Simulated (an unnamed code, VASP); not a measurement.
**B2SbAs: VASP beside the unnamed code**

```
CELL_PARAMETERS angstrom
3.49125 0.00000 0.00000
0.00000 3.49125 0.00000
0.00000 0.00000 4.95349
ATOMIC_POSITIONS crystal
As 0.00000 0.00000 0.00000
B 0.00000 0.50000 0.76996
B 0.50000 0.00000 0.23004
Sb 0.50000 0.50000 0.50000
```

Alike in both runs: task single point; functional PBE; k mesh 6 × 6 × 4; no spin polarisation.

|  | VASP | unnamed code |
| --- | --- | --- |
| version | VASP 6.6.1 | unnamed code |
| potentials or method | VASP PAW PBE potentials, release 64 (As, B, Sb) | plane waves, PAW |
| plane-wave cutoff (eV) | 520 | 420 |
| occupations | gaussian, width 0.01 eV | fixed |
| valence electrons in the cell | 16 | 36 |

|  | VASP | unnamed code | unnamed code less VASP |
| --- | --- | --- | --- |
| gap on the k mesh at the Fermi level (eV) | 0.79 | 0.80 | +0.008 |
| pressure (GPa) | 8.7 | 8.0 | -0.73 |
| rms of the force components (eV/Å) | 0.070 | 0.051 | -0.0198 |

VASP's potentials hold 16 valence electrons a cell and the unnamed code's 36, so a difference there can come from the potentials and not from the codes.

Neither program's run includes spin-orbit coupling.

How long it took:

|  | VASP | unnamed code |
| --- | --- | --- |
| wall time | not given | 3.2 s |
| run on | 1 core | 2 threads |
| processor | AMD EPYC 7R13 | Arm Neoverse V1 |
| launch command | `mpirun -np 1 vasp_std > vasp.out` | `dft run input.yaml --threads 2 --pin off --max-ram 2764MiB --backend cpu --events-out ev --progress --plain --runs-dir out` |

Each run was timed once on a host shared with other jobs, which can slow it. A run may also have computed things that aren't shown. The unnamed code was a development build.
